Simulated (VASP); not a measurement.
PbS, 4 atoms in the cell. It takes space group I4/mmm (No. 139, tetragonal). Conventional cell: a = 4.323 Å, b = 4.323 Å, c = 5.983 Å, α = 90.00°, β = 90.00°, γ = 90.00°. Within 3.9 Å of Pb (site symmetry 4/mmm) lie 6 S at 2.99 to 3.06 Å. Within 3.9 Å of S (site symmetry 4/mmm) lie 6 Pb at 2.99 to 3.06 Å. 

- Program: VASP 6.6.1
- Task: single point
- Functional: PBE
- Potentials or basis: VASP PAW PBE potentials, release 64 (Pb_d, S)
- Cutoff: 500 eV
- k mesh: 8 × 8 × 6
- Occupations: gaussian, width 0.02 eV
- Spin: no spin polarisation
- Dipole correction: no
- Further INCAR settings: ALGO = Normal; EDIFF = 1e-06; NBANDS = 28

Potentials or basis: VASP PAW PBE potentials, release 64 (Pb_d, S).

The run is started by

```sh
$ cat potpaw_PBE.64/Pb_d/POTCAR potpaw_PBE.64/S/POTCAR > POTCAR
$ mpirun -np 1 vasp_std > vasp.out
```

Hardware: 1 thread of Intel Xeon 8259CL, on a shared host.

How long does it take, and how much memory?

Wall time 110 s on 1 thread of Intel Xeon 8259CL (shared host), peak memory 0.3 GiB. Counts: scf iterations 13, k points 60.
